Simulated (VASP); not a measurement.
# SbS (Fm-3m) in VASP: notebook

The runs below take SbS through single point, with r2SCAN.

Program: VASP 6.6.1. These are calculated values, not measurements. Logs are shortened: lines on timing, memory, paths and dates and some standing lists are left out, and cuts for length are marked.

### Step 1. The cell of the first run

Symmetry: Fm-3m, No. 225, cubic system. Conventional cell: a = 5.983 Å, b = 5.983 Å, c = 5.983 Å, α = 90.00°, β = 90.00°, γ = 90.00°. S (site symmetry m-3m) has 6 Sb at 2.99 Å within 3.9 Å. Sb (site symmetry m-3m) has 6 S at 2.99 Å within 3.9 Å.

### Step 2. Single point, r2SCAN

Contents of POSCAR:

```
SbS
1.0
    0.0000000000      2.9916870000      2.9916870000
    2.9916870000      0.0000000000      2.9916870000
    2.9916870000      2.9916870000      0.0000000000
S Sb
1 1
Direct
    0.0000000000      0.0000000000      0.0000000000
    0.5000000000      0.5000000000      0.5000000000
```

Contents of INCAR.step1:

```
SYSTEM = SbS
  PREC = Accurate
  ENCUT = 550
  ISMEAR = -1
  SIGMA = 0.1
  LREAL = .FALSE.
  LASPH = .TRUE.
  NELM = 120
  NBANDS = 12
  GGA = PE
  ALGO = Normal
  EDIFF = 1E-5
  LWAVE = .TRUE.
  LCHARG = .FALSE.
  GGA_COMPAT = .FALSE.
```

Contents of INCAR.step2:

```
SYSTEM = SbS
  PREC = Accurate
  ENCUT = 550
  EDIFF = 1E-6
  ISMEAR = -1
  SIGMA = 0.1
  LREAL = .FALSE.
  LASPH = .TRUE.
  NELM = 120
  ALGO = Normal
  ISIF = 2
  LWAVE = .FALSE.
  LCHARG = .FALSE.
  METAGGA = R2SCAN
  LMIXTAU = .TRUE.
  NBANDS = 12
  ISTART = 1
  GGA_COMPAT = .FALSE.
```

Contents of KPOINTS:

```
regular mesh
0
G
  10 10 10
  0 0 0
```

Potentials or basis: VASP PAW PBE potentials, release 64 (S, Sb).

Run with:

```
> cat potpaw_PBE.64/S/POTCAR potpaw_PBE.64/Sb/POTCAR > POTCAR
> cp INCAR.step1 INCAR
> mpirun -np 1 vasp_std > vasp.out
> cp INCAR.step2 INCAR
> mpirun -np 1 vasp_std > vasp.out
```

OUTCAR:

```text
SYSTEM = SbS
   PREC = Accurate
   ENCUT = 550
   EDIFF = 1E-6
   ISMEAR = -1
   LREAL = .FALSE.
   LASPH = .TRUE.
   NELM = 120
   ISIF = 2
   METAGGA = R2SCAN
   ISTART = 1

 ion  position               nearest neighbor table
   1  0.000  0.000  0.000-   2 2.99   2 2.99   2 2.99   2 2.99   2 2.99   2 2.99
   2  0.500  0.500  0.500-   1 2.99   1 2.99   1 2.99   1 2.99   1 2.99   1 2.99

  LATTYP: Found a face centered cubic cell.
 ALAT       =     5.9833740000

  Lattice vectors:

 A1 = (   0.0000000000,   2.9916870000,   2.9916870000)
 A2 = (   2.9916870000,   0.0000000000,   2.9916870000)
 A3 = (   2.9916870000,   2.9916870000,   0.0000000000)

Analysis of symmetry for initial positions (statically):
=====================================================================
 Subroutine PRICEL returns:
 Original cell was already a primitive cell.

 Routine SETGRP: Setting up the symmetry group for a
 face centered cubic supercell.

 Subroutine GETGRP returns: Found 48 space group operations
 (whereof 48 operations were pure point group operations)
 out of a pool of 48 trial point group operations.

The static configuration has the point symmetry O_h .

Analysis of symmetry for dynamics (positions and initial velocities):
=====================================================================
 Subroutine PRICEL returns:
 Original cell was already a primitive cell.

 Routine SETGRP: Setting up the symmetry group for a
 face centered cubic supercell.

 Subroutine GETGRP returns: Found 48 space group operations
 (whereof 48 operations were pure point group operations)
 out of a pool of 48 trial point group operations.

The dynamic configuration has the point symmetry O_h .

 Subroutine INISYM returns: Found 48 space group operations
 (whereof 48 operations are pure point group operations),
 and found     1 'primitive' translations

----------------------------------------------------------------------------------------

                                     Primitive cell

  volume of cell :      53.5523

  direct lattice vectors                    reciprocal lattice vectors
     0.000000000  2.991687000  2.991687000    -0.167129783  0.167129783  0.167129783
     2.991687000  0.000000000  2.991687000     0.167129783 -0.167129783  0.167129783
     2.991687000  2.991687000  0.000000000     0.167129783  0.167129783 -0.167129783

  length of vectors
     4.230884330  4.230884330  4.230884330     0.289477276  0.289477276  0.289477276

  position of ions in fractional coordinates (direct lattice)
     0.000000000  0.000000000  0.000000000
     0.500000000  0.500000000  0.500000000

  ion indices of the primitive-cell ions
   primitive index   ion index
                 1           1
                 2           2

----------------------------------------------------------------------------------------

 KPOINTS: regular mesh

Automatic generation of k-mesh.
 Grid dimensions read from file:
 generate k-points for:   10   10   10

 Generating k-lattice:

  Cartesian coordinates                     Fractional coordinates (reciprocal lattice)
    -0.016712978  0.016712978  0.016712978     0.100000000  0.000000000  0.000000000
     0.016712978 -0.016712978  0.016712978     0.000000000  0.100000000  0.000000000
     0.016712978  0.016712978 -0.016712978     0.000000000  0.000000000  0.100000000

  Length of vectors
     0.028947728  0.028947728  0.028947728

  Shift w.r.t. Gamma in fractional coordinates (k-lattice)
     0.000000000  0.000000000  0.000000000

 Subroutine IBZKPT returns following result:
 ===========================================

 Found     47 irreducible k-points:

 Following reciprocal coordinates:
            Coordinates               Weight
  0.000000  0.000000  0.000000      1.000000
  0.100000  0.000000  0.000000      8.000000
  0.200000  0.000000  0.000000      8.000000
  0.300000  0.000000  0.000000      8.000000
  0.400000  0.000000  0.000000      8.000000
  0.500000  0.000000  0.000000      4.000000
[... 16 lines left out ...]
  0.300000  0.300000  0.000000      6.000000
  0.400000  0.300000  0.000000     24.000000
 [... further k-points ...]
   k-points           NKPTS =     47   k-points in BZ     NKDIM =     47   number of bands    NBANDS=     12
   number of dos      NEDOS =    301   number of ions     NIONS =      2
   total plane-waves  NPLWV =  32768
   dimension x,y,z NGX =    32 NGY =   32 NGZ =   32
   dimension x,y,z NGXF=    64 NGYF=   64 NGZF=   64
   ions per type =               1   1
   NGX,Y,Z   is equivalent  to a cutoff of  12.57, 12.57, 12.57 a.u.
   NGXF,Y,Z  is equivalent  to a cutoff of  25.15, 25.15, 25.15 a.u.
 SYSTEM =  SbS
   PREC   = accura    normal or accurate (medium, high low for compatibility)
   ISTART =      1    job   : 0-new  1-cont  2-samecut
   ICHARG =      0    charge: 1-file 2-atom 10-const
   ISPIN  =      1    spin polarized calculation?
   LNONCOLLINEAR =      F non collinear calculations
   LSORBIT =      F    spin-orbit coupling
   LASPH  =      T    aspherical Exc in radial PAW
   ENCUT  =  550.0 eV  40.42 Ry    6.36 a.u.   8.09  8.09  8.09*2*pi/ulx,y,z
   NELM   =    120;   NELMIN=  2; NELMDL=  0     # of ELM steps
   EDIFF  = 0.1E-05   stopping-criterion for ELM
   LREAL  =      F    real-space projection
[... 7 lines left out ...]
   TEBEG  =    0.0;   TEEND  =   0.0 temperature during run
   PSTRESS=    0.0 pullay stress
   NELECT =      11.0000    total number of electrons
   NUPDOWN=      -1.0000    fix difference up-down
   EMIN   =  10.00;   EMAX   =-10.00  energy-range for DOS
   EFERMI =   0.00;   METHOD = LEGACY
   ISMEAR =    -1;   SIGMA  =   0.10  broadening in eV -4-tet -1-fermi 0-gaus
   EFERMI_NEDOS =   21; number of points for ismear=-14 and -15
   IALGO  =     38    algorithm
   IMIX   =      4    mixing-type and parameters
     AMIX     =   0.40;   BMIX     =  1.00
     AMIX_MAG =   1.60;   BMIX_MAG =  1.00
  volume/ion in A,a.u.               =      26.78       180.69
  Fermi-wavevector in a.u.,A,eV,Ry     =   0.965931  1.825345 12.694552  0.933023
  Thomas-Fermi vector in A             =   2.095690
   LORBIT       =      0    0 simple, 1 ext, 2 COOP (PROOUT), +10 PAW based schemes
   METAGGA = R2SCAN    functional components
   LHFCALC =     F    Hartree Fock is set to
   AEXX    =    0.0000 exact exchange contribution
   IVDW    =     0    specifies the selected vdW correction
   LEPSILON=     F    determine dielectric tensor
   LRPA    =     F    only Hartree local field effects (RPA)
 non-spin polarized calculation
  energy-cutoff  :      550.00
  volume of cell :       53.55
 maximum number of plane-waves:      1596
   NGX = 17   NGY = 17   NGZ = 17

 number of electron      11.0000001 magnetization

 Free energy of the ion-electron system (eV)
  ---------------------------------------------------
  ext. energy  EPLUGINS =         0.00000000
  ---------------------------------------------------
  free energy    TOTEN  =       -33.34658003 eV

  energy without entropy =      -33.29948356  energy(sigma->0) =      -33.32303180

 E-fermi :   5.8528     XC(G=0):  -9.8658

 val. band max:        5.8079134753   @ k =  -0.2000   0.2000   0.0000
 cond. band min:       5.8530660851   @ k =  -0.3000   0.2000   0.0000
 fundamental gap:      0.0451526098
 Fermi energy:         5.8527971298

 k-point     1 :       0.0000    0.0000    0.0000
  band No.  band energies     occupation
      1      -9.1183      2.00000
      2      -1.7931      2.00000
      3       2.5155      2.00000
      4       2.5155      2.00000
      5       2.5155      2.00000
      6       8.3231      0.00000
      7       8.3232      0.00000
      8       8.3232      0.00000
      9      11.4953      0.00000
     10      11.4953      0.00000
     11      11.4953      0.00000
     12      13.2191      0.00000

 k-point     2 :       0.1000    0.0000    0.0000
  band No.  band energies     occupation
      1      -9.0364      2.00000
      2      -2.0661      2.00000
      3       2.5356      2.00000
      4       2.5356      2.00000
      5       2.7005      2.00000
      6       7.8864      0.00000
      7       7.9280      0.00000
      8       7.9280      0.00000
      9      11.4754      0.00000
     10      11.7156      0.00000
     11      11.7156      0.00000
     12      13.7905      0.00000

 k-point     3 :       0.2000    0.0000    0.0000
  band No.  band energies     occupation
      1      -8.8022      2.00000
      2      -2.7299      2.00000
      3       2.5989      2.00000
      4       2.5990      2.00000
      5       3.1227      2.00000
      6       6.9826      0.00002
      7       7.1154      0.00001
      8       7.1154      0.00001
      9      11.5881      0.00000
     10      12.3275      0.00000
     11      12.3275      0.00000
     12      15.1637      0.00000

 k-point     4 :       0.3000    0.0000    0.0000
  band No.  band energies     occupation
      1      -8.4579      2.00000
      2      -3.5163      2.00000
      3       2.7049      2.00000
      4       2.7049      2.00000
      5       3.6011      2.00000
      6       6.0596      0.22439
      7       6.3126      0.01994
      8       6.3126      0.01994
      9      12.0654      0.00000
     10      13.2878      0.00000
     11      13.2878      0.00000
     12      16.8988      0.00000

 k-point     5 :       0.4000    0.0000    0.0000
  band No.  band energies     occupation
      1      -8.1066      2.00000
      2      -4.1799      2.00000
      3       2.8241      2.00000
      4       2.8241      2.00000
      5       4.0864      2.00000
      6       5.2676      1.99427
      7       5.7290      1.55033
      8       5.7290      1.55032
      9      12.9054      0.00000
     10      14.5544      0.00000
     11      14.5544      0.00000
     12      16.2600      0.00000
[... 228 lines left out ...]
      1      -8.0458      2.00000
      2      -3.9250      2.00000
      3       1.0384      2.00000
      4       2.7578      2.00000
      5       3.7334      2.00000
      6       5.4784      1.95379
      7       5.8531      0.99866
      8       8.3817      0.00000
      9      12.6480      0.00000
     10      13.5210      0.00000
     11      14.6465      0.00000
     12      15.8425      0.00000

 k-point    22 :      -0.2000    0.2000    0.0000
  band No.  band energies     occupation
      1      -8.3556      2.00000
      2      -3.4988      2.00000
      3       1.3713      2.00000
      4       2.9918      2.00000
      5       4.1053      2.00000
      6       5.2699      1.99414
      7       5.8079      1.22073
      8       8.4049      0.00000
      9      12.0268      0.00000
     10      12.7132      0.00000
     11      14.6471      0.00000
     12      15.0007      0.00000

 k-point    23 :       0.3000    0.3000    0.0000
  band No.  band energies     occupation
      1      -8.2932      2.00000
      2      -3.0997      2.00000
      3       1.5794      2.00000
      4       1.5794      2.00000
      5       1.8444      2.00000
      6       7.1477      0.00000
      7       8.7123      0.00000
      8       8.7123      0.00000
      9       9.3912      0.00000
     10      14.2183      0.00000
     11      15.5289      0.00000
     12      15.5635      0.00000

 k-point    24 :       0.4000    0.3000    0.0000
  band No.  band energies     occupation
      1      -8.0590      2.00000
      2      -3.3086      2.00000
      3       0.9496      2.00000
      4       1.4846      2.00000
      5       1.6161      2.00000
      6       7.8921      0.00000
      7       8.5490      0.00000
      8       8.5503      0.00000
      9       9.5681      0.00000
     10      14.9259      0.00000
     11      16.0590      0.00000
     12      16.7565      0.00000

 [... further k-points ...]

------------------------ aborting loop because EDIFF is reached ----------------------------------------

  FORCE on cell =-STRESS in cart. coord.  units (eV):
  Direction    XX          YY          ZZ          XY          YZ          ZX
  --------------------------------------------------------------------------------------
  -------------------------------------------------------------------------------------
  Total       -2.1314885     -2.1314885     -2.1314885     -0.0000000      0.0000000     -0.0000000
  in kB      -63.7698103    -63.7698103    -63.7698103     -0.0000000      0.0000000     -0.0000000
  external PRESSURE =     -63.7698103 kB  Pullay stress =       0.0000000 kB

 VOLUME and BASIS-vectors are now :
 -----------------------------------------------------------------------------
  energy-cutoff  :      550.00
  volume of cell :       53.55
      direct lattice vectors                 reciprocal lattice vectors
     0.000000000  2.991687000  2.991687000    -0.167129783  0.167129783  0.167129783
     2.991687000  0.000000000  2.991687000     0.167129783 -0.167129783  0.167129783
     2.991687000  2.991687000  0.000000000     0.167129783  0.167129783 -0.167129783

 POSITION                                       TOTAL-FORCE (eV/Angst)
 -----------------------------------------------------------------------------------
      0.00000      0.00000      0.00000         0.000000     -0.000000     -0.000000
      2.99169      2.99169      2.99169        -0.000000      0.000000      0.000000
 -----------------------------------------------------------------------------------
    total drift:                                0.000000     -0.000000     -0.000000

  FREE ENERGIE OF THE ION-ELECTRON SYSTEM (eV)
  ---------------------------------------------------
  free  energy   TOTEN  =       -33.3465800276 eV

  energy  without entropy=      -33.2994835627  energy(sigma->0) =      -33.32303180
```

Run time: 67 s. Hardware: 1 thread of Intel Xeon 8481C, shared host; peak memory 0.2 GiB.

Results:

| Quantity | Value |
| --- | --- |
| Free energy | -33.3466 eV |
| Pressure | -6.4 GPa |
| Band gap on the k mesh | zero (an odd number of electrons rules out a gap without spin polarisation) |

Caveat: the cell stands under tension; the PAW data sets were made with another functional, which shifts forces and pressure a little; spin-orbit coupling is left out, which moves the levels of the heavy elements; an odd number of electrons without spin polarisation forces a metal; a magnetic or distorted state may lie lower.

### Step 3. Single point, r2SCAN

POSCAR is that of step 2.

Contents of INCAR.step1:

```
PREC = Accurate
ENCUT = 550
ISMEAR = -1
SIGMA = 0.1
LREAL = F
LASPH = T
NELM = 120
NBANDS = 12
GGA = PE
ALGO = Normal
EDIFF = 1E-5
LWAVE = T
LCHARG = F
GGA_COMPAT = F
```

Contents of INCAR.step2:

```
PREC = Accurate
ENCUT = 550
EDIFF = 1E-6
ISMEAR = -1
SIGMA = 0.1
LREAL = F
LASPH = T
NELM = 120
ALGO = Normal
ISIF = 2
LWAVE = F
LCHARG = F
METAGGA = R2SCAN
LMIXTAU = T
NBANDS = 12
ISTART = 1
GGA_COMPAT = F
```

Contents of KPOINTS:

```
Automatic mesh
0
Gamma
  5 5 5
```

Potentials or basis: VASP PAW PBE potentials, release 64 (S, Sb).

Run with:

```
> cat potpaw_PBE.64/S/POTCAR potpaw_PBE.64/Sb/POTCAR > POTCAR
> cp INCAR.step1 INCAR
> mpirun -np 1 vasp_std > vasp.out
> cp INCAR.step2 INCAR
> mpirun -np 1 vasp_std > vasp.out
```

Run time: 18 s. Hardware: 1 thread of Intel Xeon 8481C, shared host; peak memory 0.19 GiB.

It converged, with:

| Item | Value |
| --- | --- |
| Free energy | -33.2698 eV |
| Pressure | -6.1 GPa |
| Band gap on the k mesh | zero (an odd number of electrons rules out a gap without spin polarisation) |

Levels at points of the mesh, in eV from the Fermi level:
```
           k point  band 2  band 3  band 4  band 5  band 6  band 7  band 8  band 9
(0.00, 0.00, 0.00)   -7.71   -3.42   -3.42   -3.42    2.41    2.41    2.41    5.57
```

Caveat: the k points lie up to 0.36 Å⁻¹ apart, too coarse for converged energies and pressures of a metal; the PAW data sets were made with another functional, which shifts forces and pressure a little; spin-orbit coupling is left out, which moves the levels of the heavy elements; an odd number of electrons without spin polarisation forces a metal; a magnetic or distorted state may lie lower.

The gap in the log of VASP goes by the Fermi energy; the results here count the filled bands.